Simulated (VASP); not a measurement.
Input of a VASP 6.6.1 run:

INCAR

```
PREC = Accurate ; ENCUT = 600
EDIFF = 1E-6 ; ISMEAR = 0
SIGMA = 0.1 ; LREAL = F
LASPH = T ; NELM = 100
ALGO = Normal ; ISIF = 3
LWAVE = F ; LCHARG = F
GGA = PE ; IBRION = 2
NSW = 100 ; EDIFFG = -0.01
```

The input KPOINTS:

```
Automatic mesh
0
Gamma
  12 12 12
```

Contents of POSCAR:

```
NaTe2
1.0
    0.0000000000      3.6120269104      3.6120269104
    3.6120269104      0.0000000000      3.6120269104
    3.6120269104      3.6120269104      0.0000000000
Na Te
1 2
Direct
    0.0000000000      0.0000000000      0.0000000000
    0.2500000000      0.2500000000      0.2500000000
    0.7500000000      0.7500000000      0.7500000000
```

Potentials or basis: VASP PAW PBE potentials, release 64 (Na_pv, Te).

Launch:

```sh
$ cat potpaw_PBE.64/Na_pv/POTCAR potpaw_PBE.64/Te/POTCAR > POTCAR
$ mpirun -np 1 vasp_std > vasp.out
```

Problem. Predict the relaxed volume.

Solution. 31.19 Å³/atom.

Problem. Predict the band gap on the k mesh.

Solution. Zero (an odd number of electrons rules out a gap without spin polarisation).

Problem. Estimate the relaxed cell.

Solution. a = 5.096 Å, b = 5.096 Å, c = 5.096 Å, α = 60.00°, β = 60.00°, γ = 60.00°.

Problem. Predict the space group after relaxing (to 0.1 Å).

Solution. Fm-3m (No. 225).

Step by step:
| step | energy change (eV) | largest force (eV/Å) | pressure (GPa) | volume (Å³) |
| --- | --- | --- | --- | --- |
| 1 | 0.0000 | 0.0000 | -0.25 | 94.25 |
| 2 | -0.0006 | 0.0000 | -0.04 | 93.58 |

Caveat: spin-orbit coupling is left out, which moves the levels of the heavy elements; an odd number of electrons without spin polarisation forces a metal; a magnetic or distorted state may lie lower.

Cost: the PBE cell relaxation behind this (3 atoms in its input) needed 2.9 min of wall time on one MPI rank of Intel Xeon 8481C. The host was shared, so the time is rough.
